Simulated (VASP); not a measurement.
# NbAs (P1) in VASP: single point with r2SCAN

Aim: the single point of NbAs with r2SCAN.

Everything below comes from runs of VASP 6.6.1. Logs are shortened: lines on timing, memory, paths and dates and some standing lists are left out, and cuts for length are marked.

## 1. The cell of the first run

The typed cell holds 4 atoms: a = 6.330 Å, b = 6.330 Å, c = 6.330 Å, α = 148.35°, β = 148.35°, γ = 45.36°.

## 2. Single point, r2SCAN

POSCAR reads:

```
NbAs
1.0
   -1.7258500000      1.7258500000      5.8400000000
    1.7258500000     -1.7258500000      5.8400000000
    1.7258500000      1.7258500000     -5.8400000000
Nb As
2 2
Direct
   -0.0034025803      0.0081946037      0.0209531535
    0.7711362611      0.2347565062      0.4974198221
    0.3994336401      0.3916302389     -0.0329707101
    0.1606333521      0.6523075995      0.4743077324
```

INCAR.step1 reads:

```
SYSTEM = NbAs
PREC = Accurate
ENCUT = 440
ISMEAR = -1
SIGMA = 0.08
LREAL = .FALSE.
LASPH = .TRUE.
NELM = 120
NBANDS = 26
GGA = PE
ALGO = Normal
EDIFF = 1E-5
LWAVE = .TRUE.
LCHARG = .FALSE.
GGA_COMPAT = .FALSE.
```

INCAR.step2 reads:

```
SYSTEM = NbAs
PREC = Accurate
ENCUT = 440
EDIFF = 1E-6
ISMEAR = -1
SIGMA = 0.08
LREAL = .FALSE.
LASPH = .TRUE.
NELM = 120
ALGO = Normal
ISIF = 2
LWAVE = .FALSE.
LCHARG = .FALSE.
METAGGA = R2SCAN
LMIXTAU = .TRUE.
NBANDS = 26
ISTART = 1
GGA_COMPAT = .FALSE.
```

KPOINTS reads:

```
regular mesh
0
G
  6 6 8
  0 0 0
```

Potentials or basis: VASP PAW PBE potentials, release 64 (Nb_sv, As).

Launch:

```console
$ cat potpaw_PBE.64/Nb_sv/POTCAR potpaw_PBE.64/As/POTCAR > POTCAR
$ cp INCAR.step1 INCAR
$ mpirun -np 1 vasp_std > vasp.out
$ cp INCAR.step2 INCAR
$ mpirun -np 1 vasp_std > vasp.out
```

OUTCAR:

```text
SYSTEM = NbAs
   PREC = Accurate
   ENCUT = 440
   EDIFF = 1E-6
   ISMEAR = -1
   LREAL = .FALSE.
   LASPH = .TRUE.
   NELM = 120
   ISIF = 2
   METAGGA = R2SCAN
   ISTART = 1

 ion  position               nearest neighbor table
   1  0.997  0.008  0.021-   3 2.49   3 2.57   4 2.62   3 2.66   3 2.74   4 2.77
   2  0.771  0.235  0.497-   3 2.46   4 2.57   4 2.58   3 2.60   4 2.69   4 2.70
   3  0.399  0.392  0.967-   2 2.46   1 2.49   1 2.57   2 2.60   1 2.66   1 2.74
   4  0.161  0.652  0.474-   2 2.57   2 2.58   1 2.62   2 2.69   2 2.70   1 2.77

  LATTYP: Found a body centered tetragonal cell.
 ALAT       =     3.4517000000
 C/A-ratio  =     3.3838398470

  Lattice vectors:

 A1 = (  -1.7258500000,   1.7258500000,   5.8400000000)
 A2 = (   1.7258500000,  -1.7258500000,   5.8400000000)
 A3 = (   1.7258500000,   1.7258500000,  -5.8400000000)

Analysis of symmetry for initial positions (statically):
=====================================================================
 Subroutine PRICEL returns:
 Original cell was already a primitive cell.

 Routine SETGRP: Setting up the symmetry group for a
 body centered tetragonal supercell.

 Subroutine GETGRP returns: Found  1 space group operations
 (whereof  1 operations were pure point group operations)
 out of a pool of 16 trial point group operations.

The static configuration has the point symmetry C_1 .

Analysis of symmetry for dynamics (positions and initial velocities):
=====================================================================
 Subroutine PRICEL returns:
 Original cell was already a primitive cell.

 Routine SETGRP: Setting up the symmetry group for a
 body centered tetragonal supercell.

 Subroutine GETGRP returns: Found  1 space group operations
 (whereof  1 operations were pure point group operations)
 out of a pool of 16 trial point group operations.

The dynamic configuration has the point symmetry C_1 .

 Subroutine INISYM returns: Found  1 space group operations
 (whereof  1 operations are pure point group operations),
 and found     1 'primitive' translations

----------------------------------------------------------------------------------------

                                     Primitive cell

  volume of cell :      69.5791

  direct lattice vectors                    reciprocal lattice vectors
    -1.725850000  1.725850000  5.840000000     0.000000000  0.289712316  0.085616438
     1.725850000 -1.725850000  5.840000000     0.289712316  0.000000000  0.085616438
     1.725850000  1.725850000 -5.840000000     0.289712316  0.289712316  0.000000000

  length of vectors
     6.329511549  6.329511549  6.329511549     0.302098329  0.302098329  0.409715086

  position of ions in fractional coordinates (direct lattice)
     0.996597420  0.008194604  0.020953154
     0.771136261  0.234756506  0.497419822
     0.399433640  0.391630239  0.967029290
     0.160633352  0.652307599  0.474307732

  ion indices of the primitive-cell ions
   primitive index   ion index
                 1           1
                 2           2
                 3           3
                 4           4

----------------------------------------------------------------------------------------

 KPOINTS: regular mesh

Automatic generation of k-mesh.
 Grid dimensions read from file:
 generate k-points for:    6    6    8

 Generating k-lattice:

  Cartesian coordinates                     Fractional coordinates (reciprocal lattice)
     0.000000000  0.048285386  0.014269406     0.166666667 -0.000000000  0.000000000
     0.048285386  0.000000000  0.014269406    -0.000000000  0.166666667  0.000000000
     0.036214039  0.036214039  0.000000000     0.000000000  0.000000000  0.125000000

  Length of vectors
     0.050349721  0.050349721  0.051214386

  Shift w.r.t. Gamma in fractional coordinates (k-lattice)
     0.000000000  0.000000000  0.000000000

 -----------------------------------------------------------------------------
|                                                                             |
|           W    W    AA    RRRRR   N    N  II  N    N   GGGG   !!!           |
|           W    W   A  A   R    R  NN   N  II  NN   N  G    G  !!!           |
|           W    W  A    A  R    R  N N  N  II  N N  N  G       !!!           |
|           W WW W  AAAAAA  RRRRR   N  N N  II  N  N N  G  GGG   !            |
|           WW  WW  A    A  R   R   N   NN  II  N   NN  G    G                |
|           W    W  A    A  R    R  N    N  II  N    N   GGGG   !!!           |
|                                                                             |
|     Your reciprocal lattice and k-lattice belong to different lattice       |
|     classes:                                                                |
|                                                                             |
|        The reciprocal lattice is body-centered tetragonal,                  |
|        whereas your k-lattice is base-centered monoclinic.                  |
|                                                                             |
|     Results are often still useful ...                                      |
|                                                                             |
 -----------------------------------------------------------------------------

 WARNING: IBZKPT: internal override: KBLOWUP is changed to .FALSE.
      ... skipping the blow-up phase ...

 Subroutine IBZKPT returns following result:
 ===========================================

 Found    148 irreducible k-points:

 Following reciprocal coordinates:
            Coordinates               Weight
  0.000000  0.000000  0.000000      1.000000
  0.166667 -0.000000  0.000000      2.000000
  0.333333 -0.000000  0.000000      2.000000
  0.500000 -0.000000  0.000000      1.000000
 -0.000000  0.166667  0.000000      2.000000
  0.166667  0.166667  0.000000      2.000000
[... 16 lines left out ...]
  0.333333 -0.000000  0.125000      2.000000
  0.500000 -0.000000  0.125000      2.000000
 [... further k-points ...]
   k-points           NKPTS =    148   k-points in BZ     NKDIM =    148   number of bands    NBANDS=     26
   number of dos      NEDOS =    301   number of ions     NIONS =      4
   total plane-waves  NPLWV = 110592
   dimension x,y,z NGX =    48 NGY =   48 NGZ =   48
   dimension x,y,z NGXF=    96 NGYF=   96 NGZF=   96
   ions per type =               2   2
   NGX,Y,Z   is equivalent  to a cutoff of  12.61, 12.61, 12.61 a.u.
   NGXF,Y,Z  is equivalent  to a cutoff of  25.21, 25.21, 25.21 a.u.
 SYSTEM =  NbAs
   PREC   = accura    normal or accurate (medium, high low for compatibility)
   ISTART =      1    job   : 0-new  1-cont  2-samecut
   ICHARG =      0    charge: 1-file 2-atom 10-const
   ISPIN  =      1    spin polarized calculation?
   LNONCOLLINEAR =      F non collinear calculations
   LSORBIT =      F    spin-orbit coupling
   LASPH  =      T    aspherical Exc in radial PAW
   ENCUT  =  440.0 eV  32.34 Ry    5.69 a.u.  10.83 10.83 10.83*2*pi/ulx,y,z
   NELM   =    120;   NELMIN=  2; NELMDL=  0     # of ELM steps
   EDIFF  = 0.1E-05   stopping-criterion for ELM
   LREAL  =      F    real-space projection
   EDIFFG = 0.1E-04   stopping-criterion for IOM
   NSW    =      0    number of steps for IOM
   IBRION =     -1    ionic relax: 0-MD 1-quasi-New 2-CG
   NFREE  =      0    steps in history (QN), initial steepest desc. (CG)
   ISIF   =      2    stress and relaxation
   ISYM   =      2    0-nonsym 1-usesym 2-fastsym
   POTIM  = 0.5000    time-step for ionic-motion
   TEBEG  =    0.0;   TEEND  =   0.0 temperature during run
   PSTRESS=    0.0 pullay stress
   NELECT =      36.0000    total number of electrons
   NUPDOWN=      -1.0000    fix difference up-down
   EMIN   =  10.00;   EMAX   =-10.00  energy-range for DOS
   EFERMI =   0.00;   METHOD = LEGACY
   ISMEAR =    -1;   SIGMA  =   0.08  broadening in eV -4-tet -1-fermi 0-gaus
   EFERMI_NEDOS =   21; number of points for ismear=-14 and -15
   IALGO  =     38    algorithm
   IMIX   =      4    mixing-type and parameters
     AMIX     =   0.40;   BMIX     =  1.00
     AMIX_MAG =   1.60;   BMIX_MAG =  1.00
  volume/ion in A,a.u.               =      17.39       117.39
  Fermi-wavevector in a.u.,A,eV,Ry     =   1.314264  2.483599 23.501213  1.727290
  Thomas-Fermi vector in A             =   2.444529
   LORBIT       =      0    0 simple, 1 ext, 2 COOP (PROOUT), +10 PAW based schemes
   METAGGA = R2SCAN    functional components
   LHFCALC =     F    Hartree Fock is set to
   AEXX    =    0.0000 exact exchange contribution
   IVDW    =     0    specifies the selected vdW correction
   LEPSILON=     F    determine dielectric tensor
   LRPA    =     F    only Hartree local field effects (RPA)
 non-spin polarized calculation
  energy-cutoff  :      440.00
  volume of cell :       69.58
 maximum number of plane-waves:      1475
 NGX is ok and might be reduce to    48

 number of electron      36.0000000 magnetization

 Free energy of the ion-electron system (eV)
  ---------------------------------------------------
  ext. energy  EPLUGINS =         0.00000000
  ---------------------------------------------------
  free energy    TOTEN  =       -81.95665724 eV

  energy without entropy =      -81.94279061  energy(sigma->0) =      -81.94972392

 E-fermi :   9.5941     XC(G=0): -12.6371

 val. band max:        9.5882601205   @ k =   0.5000   0.1667   0.5000
 cond. band min:       9.6138252639   @ k =   0.5000  -0.0000   0.5000
 fundamental gap:      0.0255651433
 Fermi energy:         9.5941202060

 k-point     1 :       0.0000    0.0000    0.0000
  band No.  band energies     occupation
      1     -47.4057      2.00000
      2     -47.2939      2.00000
      3     -22.9173      2.00000
      4     -22.8132      2.00000
      5     -22.7302      2.00000
      6     -22.6701      2.00000
[... 18 lines left out ...]
     25      13.7677      0.00000
     26      14.2649      0.00000

 k-point     2 :       0.1667   -0.0000    0.0000
  band No.  band energies     occupation
      1     -47.4021      2.00000
      2     -47.2907      2.00000
      3     -22.8984      2.00000
      4     -22.8084      2.00000
      5     -22.7907      2.00000
      6     -22.7199      2.00000
[... 18 lines left out ...]
     25      14.3636      0.00000
     26      14.6771      0.00000

 k-point     3 :       0.3333   -0.0000    0.0000
  band No.  band energies     occupation
      1     -47.3950      2.00000
      2     -47.2842      2.00000
      3     -22.9182      2.00000
      4     -22.8654      2.00000
      5     -22.8041      2.00000
      6     -22.7937      2.00000
[... 18 lines left out ...]
     25      14.4775      0.00000
     26      15.7889      0.00000

 k-point     4 :       0.5000   -0.0000    0.0000
  band No.  band energies     occupation
      1     -47.3914      2.00000
      2     -47.2810      2.00000
      3     -22.9768      2.00000
      4     -22.8862      2.00000
      5     -22.8089      2.00000
      6     -22.7870      2.00000
[... 18 lines left out ...]
     25      14.4894      0.00000
     26      16.0961      0.00000
[... 496 lines left out ...]
      1     -47.3947      2.00000
      2     -47.2840      2.00000
      3     -22.8912      2.00000
      4     -22.8657      2.00000
      5     -22.8161      2.00000
      6     -22.7888      2.00000
[... 18 lines left out ...]
     25      14.4590      0.00000
     26      15.5213      0.00000

 k-point    23 :       0.3333   -0.0000    0.1250
  band No.  band energies     occupation
      1     -47.3896      2.00000
      2     -47.2796      2.00000
      3     -22.9663      2.00000
      4     -22.8771      2.00000
      5     -22.8337      2.00000
      6     -22.7902      2.00000
[... 18 lines left out ...]
     25      14.1561      0.00000
     26      15.9288      0.00000

 k-point    24 :       0.5000   -0.0000    0.1250
  band No.  band energies     occupation
      1     -47.3912      2.00000
      2     -47.2815      2.00000
      3     -22.9380      2.00000
      4     -22.8670      2.00000
      5     -22.8245      2.00000
      6     -22.7878      2.00000
[... 18 lines left out ...]
     25      14.3598      0.00000
     26      15.6952      0.00000

 [... further k-points ...]

------------------------ aborting loop because EDIFF is reached ----------------------------------------

  FORCE on cell =-STRESS in cart. coord.  units (eV):
  Direction    XX          YY          ZZ          XY          YZ          ZX
  --------------------------------------------------------------------------------------
  -------------------------------------------------------------------------------------
  Total        0.3856504      2.6241746      2.2462094      0.3582408      0.2567273     -0.0297891
  in kB        8.8802547     60.4260739     51.7227847      8.2491035      5.9115810     -0.6859450
  external PRESSURE =      40.3430377 kB  Pullay stress =       0.0000000 kB

 VOLUME and BASIS-vectors are now :
 -----------------------------------------------------------------------------
  energy-cutoff  :      440.00
  volume of cell :       69.58
      direct lattice vectors                 reciprocal lattice vectors
    -1.725850000  1.725850000  5.840000000     0.000000000  0.289712316  0.085616438
     1.725850000 -1.725850000  5.840000000     0.289712316  0.000000000  0.085616438
     1.725850000  1.725850000 -5.840000000     0.289712316  0.289712316  0.000000000

 POSITION                                       TOTAL-FORCE (eV/Angst)
 -----------------------------------------------------------------------------------
     -1.66967      1.74200      5.74562        -1.639435     -0.434327      1.260483
     -0.06724      1.78418      2.96948         0.310179     -1.441396     -1.639544
      1.65548      1.68241     -1.02764         1.065019      1.188468      0.974126
      1.66714     -0.02997      1.97762         0.264238      0.687256     -0.595064
 -----------------------------------------------------------------------------------
    total drift:                                0.000312      0.000704      0.000134

  FREE ENERGIE OF THE ION-ELECTRON SYSTEM (eV)
  ---------------------------------------------------
  free  energy   TOTEN  =       -81.9566572350 eV

  energy  without entropy=      -81.9427906058  energy(sigma->0) =      -81.94972392
```

Run time: 59 min. Hardware: 1 thread of Oxide Virtual Turin-like, shared host; peak memory 0.42 GiB.

Results:

| Quantity | Value |
| --- | --- |
| Free energy | -81.9567 eV |
| Pressure | 4.0 GPa |
| Largest force | 2.205 eV/Å |
| Band gap on the k mesh | zero (bands 18 and 19 overlap by 0.09 eV) |

Forces on the atoms (eV/Å):
```
Nb  -1.639 -0.434  1.260
Nb   0.310 -1.441 -1.640
As   1.065  1.188  0.974
As   0.264  0.687 -0.595
```

Caveat: the stress differs along the axes, from 1 to 6 GPa; the PAW data sets were made with another functional, which shifts forces and pressure a little.

The gap in the log of VASP goes by the Fermi energy; the results here count the filled bands.